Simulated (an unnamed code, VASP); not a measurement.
# PtS2 in VASP and in the unnamed code

Contents of POSCAR:

```
PtS2
1.0
    3.5526240946      0.0000000000      0.0000000000
   -1.7763120473      3.0766627160      0.0000000000
    0.0000000000      0.0000000000      5.1228306135
Pt S
1 2
Direct
    0.0000000000      0.0000000000      0.0000000000
    0.3333333333      0.6666666667      0.2392542175
    0.6666666667      0.3333333333      0.7607457825
```

Contents of INCAR.step1:

```
ALGO = Normal
EDIFF = 1E-5
ENCUT = 520
GGA = PE
ISIF = 2
ISMEAR = 0
LASPH = True
LCHARG = False
LREAL = False
LWAVE = True
NBANDS = 18
NELM = 80
PREC = Accurate
SIGMA = 0.01
```

The input INCAR.step2:

```
AEXX = 0.5
ALGO = Normal
EDIFF = 1E-6
ENCUT = 520
ISIF = 2
ISMEAR = 0
ISTART = 1
LASPH = True
LCHARG = False
LHFCALC = True
LMIXTAU = True
LREAL = False
LWAVE = False
METAGGA = R2SCAN
NBANDS = 18
NELM = 80
PREC = Accurate
PRECFOCK = Normal
SIGMA = 0.01
```

KPOINTS

```
k-points
0
Gamma
  6 6 2
```

Input for the unnamed code:

```yaml
crystal:
  lattice:
    - [3.5526240946, 0.0, 0.0]
    - [-1.7763120473, 3.076662716, 0.0]
    - [0.0, 0.0, 5.1228306135]
  atoms:
    - { symbol: Pt, position: [0.0, 0.0, 0.0] }
    - { symbol: S, position: [0.3333333333, 0.6666666667, 0.2392542175] }
    - { symbol: S, position: [0.6666666667, 0.3333333333, 0.7607457825] }
kpoints:
  mp_grid: { grid: [6, 6, 2] }
hamiltonian:
  xc: r2scan50
scf:
  occupations: { method: fixed }
  n_extra_bands: 4
output:
  forces: true
  stress: true
  eigenvalues: true
```

Alike in both runs: task single point; functional r2SCAN50; k mesh 6 × 6 × 2; no spin polarisation.

|  | VASP | unnamed code |
| --- | --- | --- |
| version | VASP 6.6.1 | unnamed code |
| potentials or method | VASP PAW PBE potentials, release 64 (Pt, S) | plane waves |
| plane-wave cutoff (eV) | 520 | 500 |
| occupations | gaussian, width 0.01 eV | fixed |
| valence electrons in the cell | 22 | 30 |

```csv
,VASP,unnamed code,unnamed code less VASP
gap on the k mesh at the Fermi level (eV),3.49,3.55,+0.053
pressure (GPa),-6.2,-5.7,+0.49
"traceless stress, the component that is largest in VASP (GPa)",3.15,2.78,-0.366
rms of the force components (eV/Å),0.366,0.374,+0.0077
```

VASP's potentials were made for PBE, not for r2SCAN50. Atom by atom the forces differ by 0.008 eV/Å (rms over components). VASP's potentials hold 22 valence electrons a cell and the unnamed code's 30, so a difference there can come from the potentials and not from the codes. The unnamed code's warnings: stress exchange threshold loose, stress scf threshold loose.

The k mesh is coarse, so the values compare programs but aren't converged. Spin-orbit coupling is off throughout.

How long it took:

- unnamed code: 11 s of wall time on 4 threads of an Intel Xeon 6975P-C (Granite Rapids), started by `dft run input.yaml --threads 4 --pin off --max-ram 3686MiB --backend cpu --events-out ev --progress --plain --runs-dir out`.

Each time is that of a single run on a host shared with other jobs, which can slow it. A run may also have computed things that aren't shown. The unnamed code was a development build. These times show the scale of the cost.
